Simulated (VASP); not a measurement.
Input of a VASP 6.6.1 run:

Contents of INCAR:

```
ALGO = Normal ; EDIFF = 1E-6
ENCUT = 520 ; GGA = PS
ISIF = 2 ; ISMEAR = 0
LASPH = T ; LCHARG = F
LREAL = F ; LWAVE = F
NBANDS = 13 ; NELM = 80
PREC = Accurate ; SIGMA = 0.1
```

The input KPOINTS:

```
k-points
0
Gamma
  18 18 18
```

File POSCAR:

```
W
1.0
    0.0000000000      2.0185031151      2.0185031151
    2.0185031151      0.0000000000      2.0185031151
    2.0185031151      2.0185031151      0.0000000000
W
1
Direct
    0.0000000000      0.0000000000      0.0000000000
```

Potentials or basis: VASP PAW PBE potentials, release 64 (W_sv).

The run is started by

```bash
$ cat potpaw_PBE.64/W_sv/POTCAR > POTCAR
$ mpirun -np 1 vasp_std > vasp.out
```

Problem. Estimate the pressure.

Solution. -7.7 GPa.

Problem. Estimate the band gap on the k mesh.

Solution. Zero (bands 7 and 8 overlap by 3.61 eV).

Caveat: the cell stands under tension; the PAW data sets were made with another functional, which shifts forces and pressure a little; spin-orbit coupling is left out, which moves the levels of the heavy elements.

Timing: the PBEsol single point behind this needed 20 s on one MPI rank of Intel Xeon Platinum 8259CL (Skylake/Cascade Lake). The host was shared with other jobs.
